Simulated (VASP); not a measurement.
# WS2 (R3m) in VASP: relaxation of cell and atoms with PBE

Aim: the relaxation of cell and atoms of WS2 with PBE.

Program: VASP 6.6.1. These are calculated values, not measurements. Logs are shortened: lines on timing, memory, paths and dates and some standing lists are left out, and cuts for length are marked.

## Step 1: The cell of the first run

The structure is trigonal, space group R3m (No. 160). The conventional cell has a = 3.187 Å, b = 3.187 Å, c = 21.013 Å, α = 90.00°, β = 90.00°, γ = 120.00°. W (site symmetry 3m) has 6 S at 2.42 Å and 6 W at 3.19 Å within 3.2 Å. Within 3.2 Å of S (site symmetry 3m) lie 3 W at 2.42 Å and 7 S at 3.14 to 3.19 Å. Within 3.2 Å of S (site symmetry 3m) lie 3 W at 2.42 Å and 7 S at 3.14 to 3.19 Å.

## Step 2: Relaxation of cell and atoms, PBE

The input, INCAR:

```
  PREC = Accurate
  ENCUT = 600
  EDIFF = 1E-6
  ISMEAR = 0
  SIGMA = 0.02
  LREAL = False
  LASPH = True
  NELM = 100
  ALGO = Normal
  ISIF = 3
  LWAVE = False
  LCHARG = False
  GGA = PE
  IBRION = 2
  NSW = 100
  EDIFFG = -0.005
```

The input, KPOINTS:

```
regular mesh
0
Gamma
  12 12 12
```

The input, POSCAR:

```
WS2
1.0
    1.5936872858      0.9201157835      7.0043961980
   -1.5936872858      0.9201157835      7.0043961980
    0.0000000000     -1.8402315669      7.0043961980
W S
1 2
Direct
   -0.0006812775     -0.0006812775     -0.0006812775
    0.7407191492      0.7407191492      0.7407191492
    0.5912621284      0.5912621284      0.5912621284
```

Potentials or basis: VASP PAW PBE potentials, release 64 (W_sv, S).

Launch:

```sh
> cat potpaw_PBE.64/W_sv/POTCAR potpaw_PBE.64/S/POTCAR > POTCAR
> mpirun -np 1 vasp_std > vasp.out
```

OUTCAR:

```text
PREC = Accurate
   ENCUT = 600
   EDIFF = 1E-6
   ISMEAR = 0
   LREAL = False
   LASPH = True
   NELM = 100
   ISIF = 3
   GGA = PE
   IBRION = 2
   NSW = 100
   EDIFFG = -0.005

 ion  position               nearest neighbor table
   1  0.999  0.999  0.999-   3 2.42   3 2.42   3 2.42   2 2.42   2 2.42   2 2.42
   2  0.741  0.741  0.741-   1 2.42   1 2.42   1 2.42
   3  0.591  0.591  0.591-   1 2.42   1 2.42   1 2.42

  LATTYP: Found a trigonal (rhomboedric) cell.
 ALAT       =     7.2421004079
 COS(alpha) =     0.9031483268

  Lattice vectors:

 A1 = (   1.5936872858,   0.9201157835,   7.0043961980)
 A2 = (  -1.5936872858,   0.9201157835,   7.0043961980)
 A3 = (   0.0000000000,  -1.8402315669,   7.0043961980)

Analysis of symmetry for initial positions (statically):
=====================================================================
 Subroutine PRICEL returns:
 Original cell was already a primitive cell.

 Routine SETGRP: Setting up the symmetry group for a
 trigonal (rhombohedral) supercell.

 Subroutine GETGRP returns: Found  6 space group operations
 (whereof  6 operations were pure point group operations)
 out of a pool of 12 trial point group operations.

The static configuration has the point symmetry C_3v.

Analysis of symmetry for dynamics (positions and initial velocities):
=====================================================================
 Subroutine PRICEL returns:
 Original cell was already a primitive cell.

 Routine SETGRP: Setting up the symmetry group for a
 trigonal (rhombohedral) supercell.

 Subroutine GETGRP returns: Found  6 space group operations
 (whereof  6 operations were pure point group operations)
 out of a pool of 12 trial point group operations.

The dynamic configuration has the point symmetry C_3v.

 Subroutine INISYM returns: Found  6 space group operations
 (whereof  6 operations are pure point group operations),
 and found     1 'primitive' translations

----------------------------------------------------------------------------------------

                                     Primitive cell

  volume of cell :      61.6265

  direct lattice vectors                    reciprocal lattice vectors
     1.593687286  0.920115784  7.004396198     0.313737836  0.181136624  0.047589160
    -1.593687286  0.920115784  7.004396198    -0.313737836  0.181136624  0.047589160
     0.000000000 -1.840231567  7.004396198     0.000000000 -0.362273248  0.047589160

  length of vectors
     7.242100408  7.242100408  7.242100408     0.365385597  0.365385597  0.365385597

  position of ions in fractional coordinates (direct lattice)
     0.999318722  0.999318722  0.999318722
     0.740719149  0.740719149  0.740719149
     0.591262128  0.591262128  0.591262128

  ion indices of the primitive-cell ions
   primitive index   ion index
                 1           1
                 2           2
                 3           3

----------------------------------------------------------------------------------------

 KPOINTS: regular mesh

Automatic generation of k-mesh.
 Grid dimensions read from file:
 generate k-points for:   12   12   12

 Generating k-lattice:

  Cartesian coordinates                     Fractional coordinates (reciprocal lattice)
     0.026144820  0.015094719  0.003965763     0.083333333 -0.000000000 -0.000000000
    -0.026144820  0.015094719  0.003965763    -0.000000000  0.083333333 -0.000000000
     0.000000000 -0.030189437  0.003965763    -0.000000000 -0.000000000  0.083333333

  Length of vectors
     0.030448800  0.030448800  0.030448800

  Shift w.r.t. Gamma in fractional coordinates (k-lattice)
     0.000000000  0.000000000  0.000000000

 Subroutine IBZKPT returns following result:
 ===========================================

 Found    189 irreducible k-points:

 Following reciprocal coordinates:
            Coordinates               Weight
  0.000000  0.000000  0.000000      1.000000
  0.083333  0.000000  0.000000      6.000000
  0.166667 -0.000000  0.000000      6.000000
  0.250000 -0.000000  0.000000      6.000000
  0.333333  0.000000  0.000000      6.000000
  0.416667 -0.000000 -0.000000      6.000000
[... 16 lines left out ...]
  0.500000  0.166667 -0.000000     12.000000
 -0.416667  0.166667  0.000000     12.000000
 [... further k-points ...]
   k-points           NKPTS =    189   k-points in BZ     NKDIM =    189   number of bands    NBANDS=     17
   number of dos      NEDOS =    301   number of ions     NIONS =      3
   total plane-waves  NPLWV = 216000
   dimension x,y,z NGX =    60 NGY =   60 NGZ =   60
   dimension x,y,z NGXF=   120 NGYF=  120 NGZF=  120
   ions per type =               1   2
   NGX,Y,Z   is equivalent  to a cutoff of  13.77, 13.77, 13.77 a.u.
   NGXF,Y,Z  is equivalent  to a cutoff of  27.55, 27.55, 27.55 a.u.
 SYSTEM =  unknown system
   PREC   = accura    normal or accurate (medium, high low for compatibility)
   ISTART =      0    job   : 0-new  1-cont  2-samecut
   ICHARG =      2    charge: 1-file 2-atom 10-const
   ISPIN  =      1    spin polarized calculation?
   LNONCOLLINEAR =      F non collinear calculations
   LSORBIT =      F    spin-orbit coupling
   LASPH  =      T    aspherical Exc in radial PAW
   ENCUT  =  600.0 eV  44.10 Ry    6.64 a.u.  14.46 14.46 14.46*2*pi/ulx,y,z
   NELM   =    100;   NELMIN=  2; NELMDL= -5     # of ELM steps
   EDIFF  = 0.1E-05   stopping-criterion for ELM
   LREAL  =      F    real-space projection
   EDIFFG = -.5E-02   stopping-criterion for IOM
   NSW    =    100    number of steps for IOM
   IBRION =      2    ionic relax: 0-MD 1-quasi-New 2-CG
   NFREE  =      1    steps in history (QN), initial steepest desc. (CG)
   ISIF   =      3    stress and relaxation
   ISYM   =      2    0-nonsym 1-usesym 2-fastsym
   POTIM  = 0.5000    time-step for ionic-motion
   TEBEG  =    0.0;   TEEND  =   0.0 temperature during run
   PSTRESS=    0.0 pullay stress
   NELECT =      26.0000    total number of electrons
   NUPDOWN=      -1.0000    fix difference up-down
   EMIN   =  10.00;   EMAX   =-10.00  energy-range for DOS
   EFERMI =   0.00;   METHOD = LEGACY
   ISMEAR =     0;   SIGMA  =   0.02  broadening in eV -4-tet -1-fermi 0-gaus
   EFERMI_NEDOS =   21; number of points for ismear=-14 and -15
   IALGO  =     38    algorithm
   IMIX   =      4    mixing-type and parameters
     AMIX     =   0.40;   BMIX     =  1.00
     AMIX_MAG =   1.60;   BMIX_MAG =  1.00
  volume/ion in A,a.u.               =      20.54       138.63
  Fermi-wavevector in a.u.,A,eV,Ry     =   1.227845  2.320290 20.512178  1.507603
  Thomas-Fermi vector in A             =   2.362793
   LORBIT       =      0    0 simple, 1 ext, 2 COOP (PROOUT), +10 PAW based schemes
   GGA     = PE    functional components
   LHFCALC =     F    Hartree Fock is set to
   AEXX    =    0.0000 exact exchange contribution
   IVDW    =     0    specifies the selected vdW correction
   LEPSILON=     F    determine dielectric tensor
   LRPA    =     F    only Hartree local field effects (RPA)
 conjugate gradient relaxation of ions
 non-spin polarized calculation
 Gauss-broadening in eV      SIGMA  =   0.02
  energy-cutoff  :      600.00
  volume of cell :       61.63
 maximum number of plane-waves:      2075
 NGX is ok and might be reduce to    60
   NGX = 29   NGY = 29   NGZ = 29

--------------------------------------- Ionic step        1  -------------------------------------------

 number of electron      26.0000000 magnetization

 Free energy of the ion-electron system (eV)
  ---------------------------------------------------
  ext. energy  EPLUGINS =         0.00000000
  ---------------------------------------------------
  free energy    TOTEN  =       -23.68042865 eV

  energy without entropy =      -23.68042865  energy(sigma->0) =      -23.68042865

------------------------ aborting loop because EDIFF is reached ----------------------------------------

  FORCE on cell =-STRESS in cart. coord.  units (eV):
  Direction    XX          YY          ZZ          XY          YZ          ZX
  --------------------------------------------------------------------------------------
  -------------------------------------------------------------------------------------
  Total        0.0494335      0.0494335      0.1071959      0.0000000      0.0000000     -0.0000000
  in kB        1.2851816      1.2851816      2.7868988      0.0000000      0.0000000     -0.0000000
  external PRESSURE =       1.7857540 kB  Pullay stress =       0.0000000 kB
[... 92 lines left out ...]
  FREE ENERGIE OF THE ION-ELECTRON SYSTEM (eV)
  ---------------------------------------------------
  free  energy   TOTEN  =       -23.6804778184 eV

  energy  without entropy=      -23.6804778184  energy(sigma->0) =      -23.68047782

[... ionic steps 4 to 28 ...]

--------------------------------------- Ionic step       29  -------------------------------------------

 number of electron      26.0000000 magnetization

------------------------ aborting loop because EDIFF is reached ----------------------------------------

  FORCE on cell =-STRESS in cart. coord.  units (eV):
  Direction    XX          YY          ZZ          XY          YZ          ZX
  --------------------------------------------------------------------------------------
  -------------------------------------------------------------------------------------
  Total       -0.0208810     -0.0208810     -0.0120955      0.0000000     -0.0000000      0.0000000
  in kB       -0.5265148     -0.5265148     -0.3049889      0.0000000     -0.0000000      0.0000000
  external PRESSURE =      -0.4526728 kB  Pullay stress =       0.0000000 kB
[... 59 lines left out ...]
  energy  without entropy=      -23.6818270294  energy(sigma->0) =      -23.68182703

--------------------------------------- Ionic step       31  -------------------------------------------

 number of electron      26.0000000 magnetization

 Free energy of the ion-electron system (eV)
  ---------------------------------------------------
  ext. energy  EPLUGINS =         0.00000000
  ---------------------------------------------------
  free energy    TOTEN  =       -23.68182718 eV

  energy without entropy =      -23.68182718  energy(sigma->0) =      -23.68182718

 E-fermi :   5.2723     XC(G=0):  -9.7070

 val. band max:        5.0385198194   @ k =   0.5000   0.5000   0.5000
 cond. band min:       6.6268450803   @ k =  -0.2500   0.4167   0.0833
 fundamental gap:      1.5883252610
 Fermi energy:         5.2723344231

 k-point     1 :       0.0000    0.0000    0.0000
  band No.  band energies     occupation
      1     -69.2267      2.00000
      2     -33.4548      2.00000
      3     -33.3110      2.00000
      4     -33.3110      2.00000
      5      -9.9128      2.00000
      6      -8.2600      2.00000
[... 9 lines left out ...]
     16       7.8402      0.00000
     17       7.8402      0.00000
[... 443 lines left out ...]
      1     -69.2095      2.00000
      2     -33.6080      2.00000
      3     -33.4384      2.00000
      4     -33.3918      2.00000
      5      -7.6672      2.00000
      6      -7.4650      2.00000
[... 9 lines left out ...]
     16       8.6144      0.00000
     17       9.6379      0.00000

 [... further k-points ...]
[... 5 lines left out ...]
  --------------------------------------------------------------------------------------
  -------------------------------------------------------------------------------------
  Total       -0.0110943     -0.0110943      0.0039490      0.0000000      0.0000000      0.0000000
  in kB       -0.2797932     -0.2797932      0.0995929      0.0000000      0.0000000      0.0000000
  external PRESSURE =      -0.1533311 kB  Pullay stress =       0.0000000 kB
[... 18 lines left out ...]
  FREE ENERGIE OF THE ION-ELECTRON SYSTEM (eV)
  ---------------------------------------------------
  free  energy   TOTEN  =       -23.6818271825 eV

  energy  without entropy=      -23.6818271825  energy(sigma->0) =      -23.68182718

 reached required accuracy - stopping structural energy minimisation
```

It took 1.8 h on 1 thread of Intel Xeon 6975P-C (Granite Rapids), shared host; peak memory 0.7 GiB.

What came out:

```yaml
Free_energy: -23.6818 eV
Relaxed_volume: 21.18 Å³/atom
Relaxed_cell: a = 7.449 Å, b = 7.449 Å, c = 7.449 Å, α = 24.71°, β = 24.71°, γ = 24.71°
Space_group_after_relaxing_to_0.1_Å: R3m (No. 160)
Energy_gained_by_relaxing: 0.5 meV/atom
Ionic_steps: 31
Pressure_after_relaxing: 0.0 GPa
Largest_force_after_relaxing: 0.005 eV/Å
Band_gap_on_the_k_mesh: 1.59 eV (least direct gap 1.81 eV)
```

Forces in eV/Å, atoms in the order of the input:
```
W    0.000  0.000 -0.002
S    0.000  0.000 -0.003
S    0.000  0.000  0.005
```

Step by step:
| step | energy change (eV) | largest force (eV/Å) | pressure (GPa) | volume (Å³) |
| --- | --- | --- | --- | --- |
| 1 | 0.0000 | 0.0133 | 0.18 | 61.63 |
| 2 | 0.0001 | 0.0717 | -0.33 | 61.83 |
| 3 | 0.0000 | 0.0174 | 0.01 | 61.70 |
| 4 | -0.0001 | 0.0182 | 0.01 | 61.72 |
| 5 | -0.0002 | 0.0233 | 0.02 | 61.80 |
| 6 | -0.0003 | 0.0356 | 0.02 | 61.95 |
| 7 | -0.0006 | 0.0582 | 0.05 | 62.24 |
| 8 | -0.0007 | 0.1236 | 0.12 | 62.83 |
| 9 | -0.0007 | 0.1040 | 0.10 | 62.66 |
| 10 | -0.0007 | 0.1029 | 0.13 | 62.66 |
| 11 | -0.0007 | 0.0998 | 0.10 | 62.69 |
| 12 | -0.0008 | 0.0936 | 0.11 | 62.73 |
| 13 | -0.0009 | 0.0812 | 0.12 | 62.82 |
| 14 | -0.0010 | 0.0569 | 0.09 | 63.00 |
| 15 | -0.0013 | 0.0277 | 0.09 | 63.36 |
| 16 | -0.0013 | 0.0956 | 0.08 | 64.09 |
| 17 | -0.0014 | 0.0598 | 0.08 | 63.83 |
| 18 | -0.0014 | 0.0420 | 0.05 | 63.70 |
| 19 | -0.0013 | 0.0289 | 0.03 | 63.53 |
| 20 | -0.0013 | 0.0243 | 0.06 | 63.45 |
| 21 | -0.0013 | 0.0183 | 0.09 | 63.46 |
| 22 | -0.0014 | 0.0043 | 0.05 | 63.50 |
| 23 | -0.0014 | 0.0055 | 0.05 | 63.51 |
| 24 | -0.0014 | 0.0084 | 0.04 | 63.52 |
| 25 | -0.0014 | 0.0066 | 0.04 | 63.51 |
| 26 | -0.0014 | 0.0059 | 0.04 | 63.51 |
| 27 | -0.0014 | 0.0040 | 0.03 | 63.53 |
| 28 | -0.0014 | 0.0153 | -0.05 | 63.56 |
| 29 | -0.0014 | 0.0069 | -0.05 | 63.54 |
| 30 | -0.0014 | 0.0054 | -0.04 | 63.53 |
| 31 | -0.0014 | 0.0049 | -0.02 | 63.53 |

Final structure:
```
CELL_PARAMETERS angstrom
1.59402 0.92031 7.21763
-1.59402 0.92031 7.21763
0.00000 -1.84061 7.21763
ATOMIC_POSITIONS crystal
W 0.99932 0.99932 0.99932
S 0.73855 0.73855 0.73855
S 0.59343 0.59343 0.59343
```

Caveat: spin-orbit coupling is left out, which moves the levels of the heavy elements. Zero-point motion and thermal expansion aren't in these numbers.
